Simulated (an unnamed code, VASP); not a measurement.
# InSe: VASP beside the unnamed code

```
In Se
1.0
     4.00000    0.00000    0.00000
    -2.00000    3.46410    0.00000
     0.00000    0.00000   18.35178
In Se
2 2
Direct
  0.66667 0.33333 0.57627
  0.66667 0.33333 0.42373
  0.00000 0.00000 0.64583
  0.00000 0.00000 0.35417
```

Alike in both runs: task single point; functional PBE; k mesh 24 × 24 × 1; occupations gaussian, width 0.05 eV; no spin polarisation.

```csv
,VASP,unnamed code
version,VASP 6.6.1,unnamed code
potentials or method,"VASP PAW PBE potentials, release 64 (In_d, Se)","scalar-relativistic, plane waves, PAW"
plane-wave cutoff (eV),400,420
valence electrons in the cell,38,58
```

|  | VASP | unnamed code | unnamed code less VASP |
| --- | --- | --- | --- |
| gap on the k mesh at the Fermi level (eV) | 1.65 | 1.66 | +0.012 |
| rms of the force components (eV/Å) | 0.154 | 0.145 | -0.0089 |

Atom by atom the forces differ by 0.009 eV/Å (rms over components). With one functional, cell and mesh, what is left measures potentials, basis and numerics. VASP's potentials hold 38 valence electrons a cell and the unnamed code's 58, so a difference there can come from the potentials and not from the codes.

Cost of the runs:

- unnamed code: 121 s of wall time on 1 thread of an AMD EPYC 9R45 (Zen 5), started by `dft run input.yaml --threads 1 --pin off --max-ram 3072MiB --backend cpu --events-out ev --progress --plain --runs-dir out`.

Each time is that of a single run on a shared host, so it is rough. A time includes anything else that the run computed. The unnamed code was a development build.
